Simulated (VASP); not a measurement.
A run of VASP 6.6.1 is set up as follows.

The input INCAR:

```
PREC = Accurate
ENCUT = 500
EDIFF = 1E-6
ISMEAR = 0
SIGMA = 0.05
LREAL = F
LASPH = T
NELM = 200
ALGO = Normal
ISIF = 2
LWAVE = F
LCHARG = F
GGA = PE
NBANDS = 15
GGA_COMPAT = F
LMAXMIX = 6
```

The input KPOINTS:

```
Automatic mesh
0
Gamma
  6 6 4
```

File POSCAR:

```
AcP
1.0
    4.3315562031      0.0000000000      0.0000000000
   -2.1657781015      3.7512377098      0.0000000000
    0.0000000000      0.0000000000      3.9644930809
Ac P
1 1
Direct
    0.0000000000      0.0000000000      0.0000000000
    0.6666666667      0.3333333333      0.5000000000
```

Potentials or basis: VASP PAW PBE potentials, release 64 (Ac, P).

Command:

```console
$ cat potpaw_PBE.64/Ac/POTCAR potpaw_PBE.64/P/POTCAR > POTCAR
$ mpirun -np 1 vasp_std > vasp.out
```

Question: Estimate the pressure.

Answer: -2.1 GPa.

Question: Predict the band gap on the k mesh.

Answer: 0.25 eV (least direct gap 0.30 eV).

Caveat: spin-orbit coupling is left out, which moves the levels of the heavy elements. A k mesh can miss the band edges.

Time and hardware: the PBE single point behind this (2 atoms in its input) took 42 s of wall time on one MPI rank of Intel Xeon 8259CL. The host was shared, so the time is rough.
